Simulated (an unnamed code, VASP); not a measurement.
**Two plane-wave programs on Pt**

File POSCAR:

```
Pt
1.0
    2.6919747748      0.0000000000      0.0000000000
   -1.3459873874      2.3313185413      0.0000000000
    0.0000000000      0.0000000000      4.7653532631
Pt
2
Direct
    0.6666666667      0.3333333333      0.7500000000
    0.3333333333      0.6666666667      0.2500000000
```

The input INCAR.step1:

```
ALGO = Normal ; EDIFF = 1E-4
ENCUT = 520 ; GGA = PE
ISMEAR = 0 ; LASPH = T
LCHARG = F ; LREAL = F
LWAVE = T ; NBANDS = 17
NELM = 60 ; PREC = Accurate
SIGMA = 0.15
```

File INCAR.step2:

```
ALGO = Normal ; EDIFF = 1E-6
ENCUT = 520 ; ISIF = 2
ISMEAR = 0 ; ISTART = 1
LASPH = T ; LCHARG = T
LELF = T ; LMIXTAU = T
LREAL = F ; LVHAR = T
LWAVE = F ; METAGGA = R2SCAN
NBANDS = 17 ; NELM = 60
PREC = Accurate ; SIGMA = 0.15
```

KPOINTS

```
k-points
0
Gamma
  24 24 12
```

Input for the unnamed code:

```yaml
crystal:
  lattice:
    - [2.6919747748, 0.0, 0.0]
    - [-1.3459873874, 2.3313185413, 0.0]
    - [0.0, 0.0, 4.7653532631]
  atoms:
    - { symbol: Pt, position: [0.6666666667, 0.3333333333, 0.75] }
    - { symbol: Pt, position: [0.3333333333, 0.6666666667, 0.25] }
basis:
  ecutwfc: 500
kpoints:
  mp_grid: { grid: [24, 24, 12] }
hamiltonian:
  xc: r2scan
scf:
  occupations: { method: gaussian, width: 0.15 }
output:
  forces: true
  stress: true
  eigenvalues: true
```

Change from the starting cell: strain -0.015 along x and y, +0.000 along z, atoms carried along.

Alike in both runs: task single point; functional r2SCAN; k mesh 24 × 24 × 12; occupations gaussian, width 0.15 eV; no spin polarisation.

|  | VASP | unnamed code |
| --- | --- | --- |
| version | VASP 6.6.1 | unnamed code |
| potentials or method | VASP PAW PBE potentials, release 64 (Pt) | scalar-relativistic, plane waves, PAW |
| plane-wave cutoff (eV) | 520 | 500 |
| valence electrons in the cell | 20 | 36 |

The unnamed code gave:

- gap on the k mesh at the Fermi level (eV): none
- pressure (GPa): 9.4
- traceless stress, the component that is largest in VASP (GPa): -4.13

Which values does VASP return?

gap on the k mesh at the Fermi level (eV): none; pressure (GPa): 10.3; traceless stress, the component that is largest in VASP (GPa): -4.44.

VASP's potentials were made for PBE, not for r2SCAN. A gap of «none» marks a metal or a gap that the smearing closes. VASP's potentials hold 20 valence electrons a cell and the unnamed code's 36, so a difference there can come from the potentials and not from the codes.

Neither program's run includes spin-orbit coupling.

How long it took:

|  | unnamed code | VASP |
| --- | --- | --- |
| wall time | 6.5 s | not given |
| run on | 2 threads | 1 core |
| processor | Intel Xeon 6975P-C (Granite Rapids) | Intel Xeon 8259CL |
| launch command | `dft run input.yaml --threads 2 --pin off --max-ram 5120MiB --backend cpu --events-out ev --progress --plain --runs-dir out` | `mpirun -np 1 vasp_std > vasp.out` |

Each run was timed once on a shared host, so it is rough. A run may also have computed things that aren't shown. The unnamed code was a development build.
